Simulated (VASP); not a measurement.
A run of VASP 6.6.1 is set up as follows.

INCAR

```
PREC = Accurate
ENCUT = 520
EDIFF = 1E-6
ISMEAR = 0
SIGMA = 0.02
LREAL = False
LASPH = True
NELM = 120
ALGO = Normal
ISIF = 2
LWAVE = False
LCHARG = True
LDIPOL = True
IDIPOL = 3
DIPOL = 0.5 0.5 0.500
GGA = PE
IVDW = 12
LELF = True
LVHAR = True
LVACPOTAV = True
NBANDS = 19
GGA_COMPAT = False
NELMDL = -8
```

Contents of KPOINTS:

```
Automatic mesh
0
Gamma
  9 9 1
```

The input POSCAR:

```
TiO2
1.0
    2.9770000000      0.0000000000      0.0000000000
   -1.4885000000      2.5781576271      0.0000000000
    0.0000000000      0.0000000000     32.0000000000
Ti O
1 2
Direct
    0.0000000000      0.0000000000      0.5000000000
    0.3333333333      0.6666666667      0.5296250000
    0.6666666667      0.3333333333      0.4703750000
```

Potentials or basis: VASP PAW PBE potentials, release 64 (Ti_sv, O).

Command:

```console
$ cat potpaw_PBE.64/Ti_sv/POTCAR potpaw_PBE.64/O/POTCAR > POTCAR
$ mpirun -np 1 vasp_std > vasp.out
```

Q: What does it give for the band gap on the k mesh?

A: 2.77 eV (least direct gap 2.93 eV).

Q: Predict the largest force.

A: 0.486 eV/Å.

Forces in eV/Å, atoms in the order of the input:
```
Ti   0.000  0.000  0.000
O    0.000  0.000  0.486
O    0.000  0.000 -0.486
```

The PBE+D3(BJ) single point behind this (3 atoms in its input) took 65 s (wall time) on one MPI rank of Intel Xeon 6975P-C (Granite Rapids). The host was shared, so the time is rough.
